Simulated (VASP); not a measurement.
Here is a VASP 6.6.1 calculation.

The input INCAR:

```
SYSTEM = ZrS2
PREC     = Accurate       ! precision mode
ENCUT    = 500            ! plane-wave cutoff, eV
EDIFF    = 1E-6           ! SCF threshold, eV
ISMEAR   = 0              ! smearing method
SIGMA    = 0.01           ! smearing width, eV
LREAL    = .False.        ! projectors in reciprocal space
LASPH    = .True.         ! aspherical terms in the spheres
NELM     = 120            ! most SCF steps
ALGO     = Normal         ! electronic algorithm
ISIF     = 2              ! what is computed and relaxed
LWAVE    = .False.        ! write WAVECAR
LCHARG   = .True.         ! write CHGCAR
GGA      = PE             ! functional
LELF     = .True.         ! ELF
LVHAR    = .True.       
NBANDS   = 19             ! bands
GGA_COMPAT= .False.
```

KPOINTS

```
Automatic mesh
0
Gamma
  4 4 2
  0 0 0
```

Contents of POSCAR:

```
ZrS2
1.0
    3.6878200000     -0.0533000000      0.0284500000
   -1.8900700000      3.2785600000      0.0128400000
    0.0465500000      0.0511400000      5.9962200000
Zr S
1 2
Direct
    0.9533600000      0.9805300000      0.9904000000
    0.7143700000      0.3586300000      0.7771400000
    0.3592100000      0.6427400000      0.2451200000
```

Potentials or basis: VASP PAW PBE potentials, release 64 (Zr_sv, S).

Run with:

```console
$ cat potpaw_PBE.64/Zr_sv/POTCAR potpaw_PBE.64/S/POTCAR > POTCAR
$ mpirun -np 1 vasp_std > vasp.out
```

Q: What does it give for the pressure?

A: 3.5 GPa.

Q: Estimate the band gap on the k mesh.

A: 1.53 eV (least direct gap 1.90 eV).

Q: What does it give for the largest force?

A: 1.771 eV/Å.

Stress tensor (GPa, compression positive):
```
 2.85 -0.39 -0.70
-0.39  2.79  0.65
-0.70  0.65  4.92
```

Caveat: the k points lie up to 0.52 Å⁻¹ apart; forces of over 1 eV/Å act on the atoms, so gaps and moduli don't describe the material at rest. A k mesh can miss the band edges.

The PBE single point behind this (3 atoms in its input) took 17 s on one MPI rank of Intel Xeon 6975P-C (Granite Rapids). The host was shared with other jobs.
